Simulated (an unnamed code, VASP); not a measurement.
## Si: VASP beside the unnamed code

Contents of INCAR:

```
  PREC = Accurate
  ENCUT = 520
  EDIFF = 1E-6
  ISMEAR = 0
  SIGMA = 0.03
  LREAL = F
  LASPH = T
  NELM = 100
  ALGO = Normal
  ISIF = 2
  LWAVE = F
  LCHARG = T
  LELF = T
  LVHAR = T
  NBANDS = 16
```

File KPOINTS:

```
regular mesh
0
Gamma
  10 10 10
```

File POSCAR:

```
Si
1.0
   -3.2458898988      3.2458898988      1.8763861253
    3.2458898988     -3.2458898988      1.8763861253
    3.2458898988      3.2458898988     -1.8763861253
Si
4
Direct
    0.1458309641      0.1458309641      0.3576908752
    0.7881400889      0.7881400889      0.6423091248
    0.2118599111      0.8541690359      0.0000000000
    0.8541690359      0.2118599111      0.0000000000
```

Input for the unnamed code:

```yaml
crystal:
  lattice:
    - [-3.2458898988, 3.2458898988, 1.8763861253]
    - [3.2458898988, -3.2458898988, 1.8763861253]
    - [3.2458898988, 3.2458898988, -1.8763861253]
  atoms:
    - { symbol: Si, position: [0.1458309641, 0.1458309641, 0.3576908752] }
    - { symbol: Si, position: [0.7881400889, 0.7881400889, 0.6423091248] }
    - { symbol: Si, position: [0.2118599111, 0.8541690359, 0.0] }
    - { symbol: Si, position: [0.8541690359, 0.2118599111, 0.0] }
basis:
  ecutwfc: 420
kpoints:
  mp_grid: { grid: [10, 10, 10] }
hamiltonian:
  xc: lda
  pseudopotentials: { kind: paw, paw: { folder: soft_1 } }
scf:
  occupations: { method: gaussian, width: 0.03 }
output:
  forces: true
  stress: true
  eigenvalues: true
  write_density: true
  write_potential: true
  elf: true
  volumetric_format: npy
```

Change from the starting cell: mode 4 frozen in at -0.126 Å, equal normal strain along x, y and z -0.0167.

Alike in both runs: task single point; functional LDA; k mesh 10 × 10 × 10; occupations gaussian, width 0.03 eV; no spin polarisation.

```csv
,VASP,unnamed code
version,VASP 6.6.1,unnamed code
potentials or method,"VASP PAW LDA potentials, release 64 (Si), cutoff 520 eV","scalar-relativistic, plane waves, PAW"
valence electrons in the cell,16,16
```

VASP gave:

- gap on the k mesh at the Fermi level (eV): none
- pressure (GPa): 4.3
- traceless stress, the component that is largest in VASP (GPa): 0.68
- rms of the force components (eV/Å): 0.132

**Question.** Which values does the unnamed code return?

**Answer.** gap on the k mesh at the Fermi level (eV): none; pressure (GPa): 4.3; traceless stress, the component that is largest in VASP (GPa): 0.69; rms of the force components (eV/Å): 0.133.

LDA's correlation is that of Perdew and Zunger in VASP and of Perdew and Wang (1992) in the unnamed code. Atom by atom the forces differ by 0.002 eV/Å (rms over components). A gap of «none» marks a metal or a gap that the smearing closes.

Time and hardware:

|  | VASP | unnamed code |
| --- | --- | --- |
| wall time | not given | 28 s |
| run on | 1 core | 1 thread |
| processor | Intel Xeon Platinum 8559C (Emerald Rapids) | Arm Neoverse N1 |
| launch command | `mpirun -np 1 vasp_std > vasp.out` | `dft run input.yaml --threads 1 --pin off --max-ram 2048MiB --backend cpu --events-out ev --progress --plain --runs-dir out` |

Each time is that of a single run on a host shared with other jobs, which can slow it. A run may also have computed things that aren't shown. The unnamed code was a development build.
